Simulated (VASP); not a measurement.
# La (P6/mmm) in VASP: notebook

Runs on La. Level: LDA. Tasks: single point.

Everything below comes from runs of VASP 6.6.1. Logs are shortened: lines on timing, memory, paths and dates and some standing lists are left out, and cuts for length are marked.

### 1 The cell of the first run

It takes space group P6/mmm (No. 191, hexagonal). Conventional cell: a = 5.949 Å, b = 5.949 Å, c = 3.564 Å, α = 90.00°, β = 90.00°, γ = 120.00°. Within 4.7 Å of La (site symmetry 6/mmm) lie 14 La at 3.56 to 3.87 Å. Within 4.5 Å of La (site symmetry -6m2) lie 11 La at 3.43 to 3.87 Å.

This isn't the form of La at room conditions, which is double hcp.

### 2 Single point, LDA (36.41 Å³/atom)

INCAR

```
SYSTEM = La
ALGO = Normal
EDIFF = 1E-6
ENCUT = 520
ISIF = 2
ISMEAR = -1
LASPH = .True.
LCHARG = .False.
LREAL = .False.
LWAVE = .False.
NBANDS = 24
NELM = 100
PREC = Accurate
SIGMA = 0.1
```

KPOINTS

```
k-points
0
Gamma
  7 7 10
  0 0 0
```

POSCAR

```
La
1.0
    5.9487360879      0.0000000000      0.0000000000
   -2.9743680439      5.1517565725      0.0000000000
    0.0000000000      0.0000000000      3.5638861281
La
3
Direct
    1.0000000000      1.0000000000      0.0000000000
    0.3333333333      0.6666666667      0.5000000000
    0.6666666667      0.3333333333      0.5000000000
```

Potentials or basis: VASP PAW LDA potentials, release 64 (La).

On the command line:

```sh
$ cat potpaw_LDA.64/La/POTCAR > POTCAR
$ mpirun -np 1 vasp_std > vasp.out
```

OUTCAR:

```text
SYSTEM = La
   EDIFF = 1E-6
   ENCUT = 520
   ISIF = 2
   ISMEAR = -1
   LASPH = .True.
   LREAL = .False.
   NELM = 100
   PREC = Accurate

 ion  position               nearest neighbor table
   1  0.000  0.000  0.000-
   2  0.333  0.667  0.500-   3 3.43   3 3.43   3 3.43
   3  0.667  0.333  0.500-   2 3.43   2 3.43   2 3.43

  LATTYP: Found a hexagonal cell.
 ALAT       =     5.9487360879
 C/A-ratio  =     0.5990997206

  Lattice vectors:

 A1 = (   5.9487360879,   0.0000000000,   0.0000000000)
 A2 = (  -2.9743680439,   5.1517565725,   0.0000000000)
 A3 = (   0.0000000000,   0.0000000000,   3.5638861281)

Analysis of symmetry for initial positions (statically):
=====================================================================
 Subroutine PRICEL returns:
 Original cell was already a primitive cell.

 Routine SETGRP: Setting up the symmetry group for a
 hexagonal supercell.

 Subroutine GETGRP returns: Found 24 space group operations
 (whereof 24 operations were pure point group operations)
 out of a pool of 24 trial point group operations.

The static configuration has the point symmetry D_6h.

Analysis of symmetry for dynamics (positions and initial velocities):
=====================================================================
 Subroutine PRICEL returns:
 Original cell was already a primitive cell.

 Routine SETGRP: Setting up the symmetry group for a
 hexagonal supercell.

 Subroutine GETGRP returns: Found 24 space group operations
 (whereof 24 operations were pure point group operations)
 out of a pool of 24 trial point group operations.

The dynamic configuration has the point symmetry D_6h.

 Subroutine INISYM returns: Found 24 space group operations
 (whereof 24 operations are pure point group operations),
 and found     1 'primitive' translations

----------------------------------------------------------------------------------------

                                     Primitive cell

  volume of cell :     109.2204

  direct lattice vectors                    reciprocal lattice vectors
     5.948736088  0.000000000  0.000000000     0.168102936  0.097054275  0.000000000
    -2.974368044  5.151756573  0.000000000     0.000000000  0.194108550  0.000000000
     0.000000000  0.000000000  3.563886128     0.000000000  0.000000000  0.280592579

  length of vectors
     5.948736088  5.948736088  3.563886128     0.194108550  0.194108550  0.280592579

  position of ions in fractional coordinates (direct lattice)
     0.000000000  0.000000000  0.000000000
     0.333333333  0.666666667  0.500000000
     0.666666667  0.333333333  0.500000000

  ion indices of the primitive-cell ions
   primitive index   ion index
                 1           1
                 2           2
                 3           3

----------------------------------------------------------------------------------------

 KPOINTS: k-points

Automatic generation of k-mesh.
 Grid dimensions read from file:
 generate k-points for:    7    7   10

 Generating k-lattice:

  Cartesian coordinates                     Fractional coordinates (reciprocal lattice)
     0.024014705  0.013864896  0.000000000     0.142857143  0.000000000  0.000000000
     0.000000000  0.027729793  0.000000000     0.000000000  0.142857143  0.000000000
     0.000000000  0.000000000  0.028059258     0.000000000  0.000000000  0.100000000

  Length of vectors
     0.027729793  0.027729793  0.028059258

  Shift w.r.t. Gamma in fractional coordinates (k-lattice)
     0.000000000  0.000000000  0.000000000

 Subroutine IBZKPT returns following result:
 ===========================================

 Found     48 irreducible k-points:

 Following reciprocal coordinates:
            Coordinates               Weight
  0.000000  0.000000  0.000000      1.000000
  0.142857  0.000000  0.000000      6.000000
  0.285714  0.000000  0.000000      6.000000
  0.428571  0.000000  0.000000      6.000000
  0.142857  0.142857  0.000000      6.000000
  0.285714  0.142857  0.000000     12.000000
[... 16 lines left out ...]
  0.428571  0.142857  0.200000     12.000000
  0.285714  0.285714  0.200000     12.000000
 [... further k-points ...]
   k-points           NKPTS =     48   k-points in BZ     NKDIM =     48   number of bands    NBANDS=     24
   number of dos      NEDOS =    301   number of ions     NIONS =      3
   total plane-waves  NPLWV =  64512
   dimension x,y,z NGX =    48 NGY =   48 NGZ =   28
   dimension x,y,z NGXF=    96 NGYF=   96 NGZF=   56
   ions per type =               3
   NGX,Y,Z   is equivalent  to a cutoff of  13.41, 13.41, 13.06 a.u.
   NGXF,Y,Z  is equivalent  to a cutoff of  26.83, 26.83, 26.12 a.u.
 SYSTEM =  La
   PREC   = accura    normal or accurate (medium, high low for compatibility)
   ISTART =      0    job   : 0-new  1-cont  2-samecut
   ICHARG =      2    charge: 1-file 2-atom 10-const
   ISPIN  =      1    spin polarized calculation?
   LNONCOLLINEAR =      F non collinear calculations
   LSORBIT =      F    spin-orbit coupling
   LASPH  =      T    aspherical Exc in radial PAW
   ENCUT  =  520.0 eV  38.22 Ry    6.18 a.u.  11.06 11.06  6.63*2*pi/ulx,y,z
   NELM   =    100;   NELMIN=  2; NELMDL= -5     # of ELM steps
   EDIFF  = 0.1E-05   stopping-criterion for ELM
   LREAL  =      F    real-space projection
   EDIFFG = 0.1E-04   stopping-criterion for IOM
   NSW    =      0    number of steps for IOM
   IBRION =     -1    ionic relax: 0-MD 1-quasi-New 2-CG
   NFREE  =      0    steps in history (QN), initial steepest desc. (CG)
   ISIF   =      2    stress and relaxation
   ISYM   =      2    0-nonsym 1-usesym 2-fastsym
   POTIM  = 0.5000    time-step for ionic-motion
   TEBEG  =    0.0;   TEEND  =   0.0 temperature during run
   PSTRESS=    0.0 pullay stress
   NELECT =      33.0000    total number of electrons
   NUPDOWN=      -1.0000    fix difference up-down
   EMIN   =  10.00;   EMAX   =-10.00  energy-range for DOS
   EFERMI =   0.00;   METHOD = LEGACY
   ISMEAR =    -1;   SIGMA  =   0.10  broadening in eV -4-tet -1-fermi 0-gaus
   EFERMI_NEDOS =   21; number of points for ismear=-14 and -15
   IALGO  =     38    algorithm
   IMIX   =      4    mixing-type and parameters
     AMIX     =   0.40;   BMIX     =  1.00
     AMIX_MAG =   1.60;   BMIX_MAG =  1.00
  volume/ion in A,a.u.               =      36.41       245.69
  Fermi-wavevector in a.u.,A,eV,Ry     =   1.098529  2.075919 16.419048  1.206766
  Thomas-Fermi vector in A             =   2.234908
   LORBIT       =      0    0 simple, 1 ext, 2 COOP (PROOUT), +10 PAW based schemes
   GGA     = CA    functional components
   LHFCALC =     F    Hartree Fock is set to
   AEXX    =    0.0000 exact exchange contribution
   IVDW    =     0    specifies the selected vdW correction
   LEPSILON=     F    determine dielectric tensor
   LRPA    =     F    only Hartree local field effects (RPA)
 non-spin polarized calculation
  energy-cutoff  :      520.00
  volume of cell :      109.22
 maximum number of plane-waves:      2966
 NGX is ok and might be reduce to    48

 number of electron      32.9999997 magnetization

 Free energy of the ion-electron system (eV)
  ---------------------------------------------------
  ext. energy  EPLUGINS =         0.00000000
  ---------------------------------------------------
  free energy    TOTEN  =       -16.59057591 eV

  energy without entropy =      -16.43243951  energy(sigma->0) =      -16.51150771

 E-fermi :   7.7926     XC(G=0):  -9.8415

 val. band max:        7.7693491828   @ k =   0.1429   0.1429   0.2000
 cond. band min:       7.8043445039   @ k =   0.4286   0.1429   0.1000
 fundamental gap:      0.0349953211
 Fermi energy:         7.7926352783

 k-point     1 :       0.0000    0.0000    0.0000
  band No.  band energies     occupation
      1     -24.9397      2.00000
      2     -24.6982      2.00000
      3     -24.6360      2.00000
      4      -9.0710      2.00000
      5      -9.0710      2.00000
      6      -8.7680      2.00000
[... 16 lines left out ...]
     23       9.3405      0.00000
     24       9.5135      0.00000

 k-point     2 :       0.1429    0.0000    0.0000
  band No.  band energies     occupation
      1     -24.9246      2.00000
      2     -24.7028      2.00000
      3     -24.6476      2.00000
      4      -9.1689      2.00000
      5      -9.1163      2.00000
      6      -8.6453      2.00000
[... 16 lines left out ...]
     23       9.3213      0.00000
     24       9.5543      0.00000

 k-point     3 :       0.2857    0.0000    0.0000
  band No.  band energies     occupation
      1     -24.8830      2.00000
      2     -24.7178      2.00000
      3     -24.6768      2.00000
      4      -9.2984      2.00000
      5      -9.0891      2.00000
      6      -8.4479      2.00000
[... 16 lines left out ...]
     23       9.3245      0.00000
     24       9.3837      0.00000

 k-point     4 :       0.4286    0.0000    0.0000
  band No.  band energies     occupation
      1     -24.8271      2.00000
      2     -24.7546      2.00000
      3     -24.6978      2.00000
      4      -9.3724      2.00000
      5      -8.9249      2.00000
      6      -8.5790      2.00000
[... 16 lines left out ...]
     23       9.4667      0.00000
     24       9.4772      0.00000

 k-point     5 :       0.1429    0.1429    0.0000
  band No.  band energies     occupation
      1     -24.8962      2.00000
      2     -24.7114      2.00000
      3     -24.6692      2.00000
      4      -9.2325      2.00000
      5      -9.1527      2.00000
      6      -8.4712      2.00000
[... 16 lines left out ...]
     23       9.3393      0.00000
     24       9.5752      0.00000

 k-point     6 :       0.2857    0.1429    0.0000
  band No.  band energies     occupation
      1     -24.8467      2.00000
      2     -24.7311      2.00000
      3     -24.7013      2.00000
      4      -9.2973      2.00000
      5      -9.0715      2.00000
      6      -8.4887      2.00000
[... 16 lines left out ...]
     23       9.4056      0.00000
     24       9.5336      0.00000
[... 379 lines left out ...]
 k-point    21 :       0.1429    0.1429    0.2000
  band No.  band energies     occupation
      1     -24.8467      2.00000
      2     -24.6822      2.00000
      3     -24.6311      2.00000
      4      -9.1561      2.00000
      5      -9.0498      2.00000
      6      -8.5946      2.00000
[... 16 lines left out ...]
     23       9.2027      0.00000
     24       9.3654      0.00000

 k-point    22 :       0.2857    0.1429    0.2000
  band No.  band energies     occupation
      1     -24.8013      2.00000
      2     -24.6960      2.00000
      3     -24.6645      2.00000
      4      -9.2165      2.00000
      5      -8.9919      2.00000
      6      -8.6112      2.00000
[... 16 lines left out ...]
     23       9.1536      0.00000
     24       9.3038      0.00000

 k-point    23 :       0.4286    0.1429    0.2000
  band No.  band energies     occupation
      1     -24.7616      2.00000
      2     -24.7234      2.00000
      3     -24.6777      2.00000
      4      -9.2403      2.00000
      5      -8.8914      2.00000
      6      -8.7363      2.00000
[... 16 lines left out ...]
     23       9.1049      0.00000
     24       9.3532      0.00000

 k-point    24 :       0.2857    0.2857    0.2000
  band No.  band energies     occupation
      1     -24.7557      2.00000
      2     -24.7040      2.00000
      3     -24.7032      2.00000
      4      -9.2034      2.00000
      5      -8.9178      2.00000
      6      -8.7517      2.00000
[... 16 lines left out ...]
     23       9.1152      0.00000
     24       9.4083      0.00000

 [... further k-points ...]

------------------------ aborting loop because EDIFF is reached ----------------------------------------

  FORCE on cell =-STRESS in cart. coord.  units (eV):
  Direction    XX          YY          ZZ          XY          YZ          ZX
  --------------------------------------------------------------------------------------
  -------------------------------------------------------------------------------------
  Total       -2.2814746     -2.2814746     -1.6471358     -0.0000000      0.0000000      0.0000000
  in kB      -33.4674300    -33.4674300    -24.1621804     -0.0000000      0.0000000      0.0000000
  external PRESSURE =     -30.3656802 kB  Pullay stress =       0.0000000 kB

 VOLUME and BASIS-vectors are now :
 -----------------------------------------------------------------------------
  energy-cutoff  :      520.00
  volume of cell :      109.22
      direct lattice vectors                 reciprocal lattice vectors
     5.948736088  0.000000000  0.000000000     0.168102936  0.097054275  0.000000000
    -2.974368044  5.151756573  0.000000000     0.000000000  0.194108550  0.000000000
     0.000000000  0.000000000  3.563886128     0.000000000  0.000000000  0.280592579

 POSITION                                       TOTAL-FORCE (eV/Angst)
 -----------------------------------------------------------------------------------
      0.00000      0.00000      0.00000         0.000000      0.000000      0.000000
     -0.00000      3.43450      1.78194         0.000000     -0.000000      0.000000
      2.97437      1.71725      1.78194        -0.000000      0.000000      0.000000
 -----------------------------------------------------------------------------------
    total drift:                               -0.000000      0.000000     -0.000000

  FREE ENERGIE OF THE ION-ELECTRON SYSTEM (eV)
  ---------------------------------------------------
  free  energy   TOTEN  =       -16.5905759098 eV

  energy  without entropy=      -16.4324395103  energy(sigma->0) =      -16.51150771
```

Wall time 4.1 min (1 thread of Intel Xeon 8259CL, shared host); peak memory 0.28 GiB.

Results:

| Quantity | Value |
| --- | --- |
| Free energy | -16.5906 eV |
| Pressure | -3.0 GPa |
| Band gap on the k mesh | zero (an odd number of electrons rules out a gap without spin polarisation) |

Stress tensor (GPa, compression positive):
```
-3.35  0.00  0.00
 0.00 -3.35  0.00
 0.00  0.00 -2.42
```

Levels at points of the mesh, in eV from the Fermi level:
| k point | band 13 | band 14 | band 15 | band 16 | band 17 | band 18 | band 19 | band 20 | band 21 | band 22 |
| --- | --- | --- | --- | --- | --- | --- | --- | --- | --- | --- |
| (0.00, 0.00, 0.00) | -3.12 | -1.42 | 0.28 | 0.62 | 0.62 | 0.64 | 0.64 | 0.90 | 1.36 | 1.54 |
| (0.00, 0.00, 0.50) | -1.67 | -1.67 | -0.91 | -0.91 | -0.38 | 0.36 | 1.05 | 1.05 | 1.56 | 1.58 |

Caveat: the cell stands under tension; spin-orbit coupling is left out, which moves the levels of the heavy elements.

### 3 Single point, LDA

This run uses another cell than the first one, of 32.51 Å³/atom.

INCAR

```
PREC = Accurate
ENCUT = 520
EDIFF = 1E-6
ISMEAR = -1
SIGMA = 0.1
LREAL = F
LASPH = T
NELM = 100
ALGO = Normal
ISIF = 2
LWAVE = F
LCHARG = T
GGA = CA
LELF = T
LVHAR = T
NBANDS = 24
```

KPOINTS

```
regular mesh
0
Gamma
  9 9 12
```

POSCAR

```
La
1.0
    5.7282068801      0.0000000000      0.0000000000
   -2.8641034401      4.9607726763      0.0000000000
    0.0000000000      0.0000000000      3.4317671413
La
3
Direct
    1.0000000000      1.0000000000      0.0000000000
    0.3333333333      0.6666666667      0.5000000000
    0.6666666667      0.3333333333      0.5000000000
```

Potentials or basis: VASP PAW LDA potentials, release 64 (La).

On the command line:

```sh
$ cat potpaw_LDA.64/La/POTCAR > POTCAR
$ mpirun -np 1 vasp_std > vasp.out
```

It took 6.7 min on 1 thread of Intel Xeon 8259CL, shared host; peak memory 0.33 GiB.

Results (log left out):

* Free energy: -16.7179 eV
* Pressure: -0.1 GPa
* Band gap on the k mesh: zero (an odd number of electrons rules out a gap without spin polarisation)

Stress tensor (GPa, compression positive):
```
-0.24  0.00  0.00
 0.00 -0.24  0.00
 0.00  0.00  0.17
```

Levels at points of the mesh, in eV from the Fermi level:
| k point | band 14 | band 15 | band 16 | band 17 | band 18 | band 19 | band 20 | band 21 |
| --- | --- | --- | --- | --- | --- | --- | --- | --- |
| (0.00, 0.00, 0.00) | -1.67 | 0.36 | 0.75 | 0.75 | 0.84 | 0.84 | 0.96 | 1.46 |
| (0.00, 0.00, 0.50) | -2.04 | -1.06 | -1.06 | -0.09 | 0.63 | 1.14 | 1.14 | 1.75 |

Caveat: spin-orbit coupling is left out, which moves the levels of the heavy elements.

The gap in the log of VASP goes by the Fermi energy; the results here count the filled bands.